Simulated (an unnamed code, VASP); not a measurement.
## One calculation of TiC, two programs

Contents of INCAR:

```
SYSTEM = TiC
PREC     = Accurate       ! precision mode
ENCUT    = 600            ! plane-wave cutoff, eV
EDIFF    = 1E-7           ! SCF threshold, eV
ISMEAR   = 0              ! smearing method
SIGMA    = 0.1            ! smearing width, eV
LREAL    = .FALSE.        ! projectors in reciprocal space
LASPH    = .TRUE.         ! aspherical terms in the spheres
NELM     = 120            ! most SCF steps
ALGO     = Normal         ! electronic algorithm
ISIF     = 3              ! what is computed and relaxed
LWAVE    = .FALSE.        ! write WAVECAR
LCHARG   = .FALSE.        ! write CHGCAR
GGA      = PE             ! functional
IBRION   = 2              ! ionic algorithm
NSW      = 60             ! ionic steps
EDIFFG   = -0.01          ! ionic threshold
GGA_COMPAT= .FALSE.      
NELMIN   = 4
```

KPOINTS

```
Automatic mesh
0
G
  7 7 5
  0 0 0
```

Contents of POSCAR:

```
TiC
1.0
    2.5385970000      0.0000000000      0.0000000000
    0.0000000000      2.5385970000      0.0000000000
    0.0000000000      0.0000000000      3.6317690000
Ti C
1 1
Direct
    0.0000000000      0.0000000000      0.0000000000
    0.5000000000      0.5000000000      0.5000000000
```

Input for the unnamed code:

```yaml
crystal:
  lattice:
    - [2.538597, 0.0, 0.0]
    - [0.0, 2.538597, 0.0]
    - [0.0, 0.0, 3.631769]
  atoms:
    - { symbol: Ti, position: [0.0, 0.0, 0.0] }
    - { symbol: C, position: [0.5, 0.5, 0.5] }
  symmetry: { tolerance: 0.0003 }
kpoints:
  mp_grid: { grid: [7, 7, 5], shift: [0, 0, 0] }
magnetization:
  spin_polarized: false
scf:
  occupations: { method: gaussian, width: 0.1 }
hamiltonian:
  pseudopotentials: { kind: paw }
  xc: pbe
basis:
  ecutwfc: 420
output:
  forces: true
  stress: true
  eigenvalues: true
  write_density: true
  write_potential: true
  elf: true
  volumetric_format: npy
relax:
  max_steps: 40
  cell: {}
```

Alike in both runs: task relaxation of cell and atoms; functional PBE; k mesh 7 × 7 × 5; occupations gaussian, width 0.1 eV; no spin polarisation.

|  | VASP | unnamed code |
| --- | --- | --- |
| version | VASP 6.6.1 | unnamed code |
| potentials or method | VASP PAW PBE potentials, release 64 (Ti_sv, C), cutoff 600 eV | PAW plane waves |
| valence electrons in the cell | 16 | 16 |

|  | VASP | unnamed code | unnamed code less VASP |
| --- | --- | --- | --- |
| gap on the k mesh at the Fermi level, each at its own relaxed structure (eV) | none | none | - |
| relaxed volume (Å³/atom) | 9.91 | 9.91 | -0.006 |
| relaxed cell length with the largest relative difference (Å) | 2.899 | 2.896 | -0.0030 |

A gap of «none» marks a metal or a gap that the smearing closes.

Noted on VASP's run: the volume moved by over 15 %.

Time and hardware:

- unnamed code: 10 s of wall time on 1 thread of an Arm Neoverse V1, started by `dft run input.yaml --threads 1 --pin off --max-ram 2560MiB --backend cpu --events-out ev --progress --plain --runs-dir out`.

Each run was timed once on a host shared with other jobs, which can slow it. The unnamed code's time covers its whole relaxation, of 11 steps. The unnamed code was a development build.
